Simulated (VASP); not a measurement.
Wanted: the native input for a VASP 6.6.1 run.

| Property | Result |
| --- | --- |
| Task | single point |
| Functional | PBEsol |
| Potentials or basis | VASP PAW PBE potentials, release 64 (Sr_sv, Lu, I) |
| Cutoff | 520 eV |
| k mesh | 4 × 4 × 2 |
| Occupations | fermi-dirac, width 0.05 eV |
| Spin | no spin polarisation |
| Dipole correction | no |
| Further INCAR settings | ALGO = Normal; EDIFF = 1e-07; NBANDS = 44 |

The structure of SrLuI5 lies in POSCAR:

```
SrLuI5
1.0
    4.5202874401      0.0034261735      0.0019429304
   -0.0054386239      5.6973257893      0.4582108878
   -0.0025013056      0.7941389769     10.5854660915
Sr Lu I
1 1 5
Direct
    0.5007195945      0.5865168122      0.0384831681
    0.0003972716     -0.1547234409      0.5197080883
    0.0005889179      0.6148043261      0.2537152830
    0.0004034691      0.3415142185      0.6057522527
    0.5005402590      0.0625614354      0.3664615117
    0.5002688337     -0.1868619692      0.7271879852
    0.0006502814      0.2065960684     -0.0176363040
```

These files were run (other wordings do the same):

INCAR

```
PREC = Accurate
ENCUT = 520
EDIFF = 1E-7
ISMEAR = -1
SIGMA = 0.05
LREAL = F
LASPH = T
NELM = 80
ALGO = Normal
ISIF = 2
LWAVE = F
LCHARG = F
GGA = PS
NBANDS = 44
```

KPOINTS

```
Automatic mesh
0
Gamma
  4 4 2
```

Potentials or basis: VASP PAW PBE potentials, release 64 (Sr_sv, Lu, I).

Run with:

```console
$ cat potpaw_PBE.64/Sr_sv/POTCAR potpaw_PBE.64/Lu/POTCAR potpaw_PBE.64/I/POTCAR > POTCAR
$ mpirun -np 1 vasp_std > vasp.out
```

Results of the run:

```
Pressure               : 0.1 GPa
Largest force          : 0.019 eV/Å
Band gap on the k mesh : 1.97 eV
```

Caveat: the PAW data sets were made with another functional, which shifts forces and pressure a little; spin-orbit coupling is left out, which moves the levels of the heavy elements.

It took 2.9 min on 1 thread of Intel(R) Xeon(R) 6975P-C (Granite Rapids), on a shared host, peak memory 0.5 GiB.
